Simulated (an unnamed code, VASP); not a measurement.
# Hf5H in VASP and in the unnamed code

Contents of INCAR:

```
PREC = Accurate
ENCUT = 520
EDIFF = 1E-7
ISMEAR = 0
SIGMA = 0.1
LREAL = F
LASPH = T
NELM = 100
ALGO = Normal
ISIF = 2
LWAVE = F
LCHARG = F
LDIPOL = T
IDIPOL = 3
DIPOL = 0.5 0.5 0.313
GGA = PE
IVDW = 12
NBANDS = 34
```

Contents of KPOINTS:

```
regular mesh
0
Gamma
  6 6 1
```

File POSCAR:

```
Hf5H
1.0
    4.9564149667      0.0000000000      0.0000000000
   -2.4782074834      4.2923812729      0.0000000000
    0.0000000000      0.0000000000     21.1328376004
Hf H
5 1
Direct
    0.6666666667      0.3333333333      0.1892788879
    0.3333333333      0.6666666667      0.2371533849
    0.0000000000      0.0000000000      0.2763383880
    0.6666666667      0.3333333333      0.3164267596
    0.3333333333      0.6666666667      0.3706476976
    0.5555555556      1.5555555556      0.4889470026
```

Input for the unnamed code:

```yaml
crystal:
  lattice:
    - [4.9564149667, 0.0, 0.0]
    - [-2.4782074834, 4.2923812729, 0.0]
    - [0.0, 0.0, 21.1328376004]
  atoms:
    - { symbol: Hf, position: [0.6666666667, 0.3333333333, 0.1892788879] }
    - { symbol: Hf, position: [0.3333333333, 0.6666666667, 0.2371533849] }
    - { symbol: Hf, position: [0.0, 0.0, 0.276338388] }
    - { symbol: Hf, position: [0.6666666667, 0.3333333333, 0.3164267596] }
    - { symbol: Hf, position: [0.3333333333, 0.6666666667, 0.3706476976] }
    - { symbol: H, position: [0.5555555556, 1.5555555556, 0.4889470026] }
basis:
  ecutwfc: 420
kpoints:
  mp_grid: { grid: [6, 6, 1] }
hamiltonian:
  xc: pbe
  dispersion: d3bj
scf:
  occupations: { method: gaussian, width: 0.1 }
output:
  forces: true
  eigenvalues: true
efield:
  axis: 3
  dipole_correction: true
  ramp_width: 0.04
```

Alike in both runs: task single point; functional PBE; dispersion D3(BJ); k mesh 6 × 6 × 1; occupations gaussian, width 0.1 eV; no spin polarisation.

|  | VASP | unnamed code |
| --- | --- | --- |
| version | VASP 6.6.1 | unnamed code |
| potentials or method | VASP PAW PBE potentials, release 64 (Hf_pv, H) | scalar-relativistic, plane waves, PAW |
| plane-wave cutoff (eV) | 520 | 420 |
| valence electrons in the cell | 51 | 131 |

VASP gave:

- gap on the k mesh at the Fermi level (eV): none
- rms of the force components (eV/Å): 0.649

Problem. What did the unnamed code give for the same quantities?

Solution. gap on the k mesh at the Fermi level (eV): none; rms of the force components (eV/Å): 0.663.

Atom by atom the forces differ by 0.033 eV/Å (rms over components). A gap of «none» marks a metal or a gap that the smearing closes. VASP's potentials hold 51 valence electrons a cell and the unnamed code's 131, so a difference there can come from the potentials and not from the codes.

Spin-orbit coupling is off throughout.

Cost of the runs:

|  | VASP | unnamed code |
| --- | --- | --- |
| wall time | not given | 49 s |
| run on | 1 core | 1 thread |
| processor | Intel Xeon 8259CL | AMD EPYC 7R43 (Zen 3) |
| launch command | `mpirun -np 1 vasp_std > vasp.out` | `dft run input.yaml --threads 1 --pin off --max-ram 3072MiB --backend cpu --events-out ev --progress --plain --runs-dir out` |

Each run was timed once on a shared host, so it is rough. A run may also have computed things that aren't shown. The unnamed code was a development build.
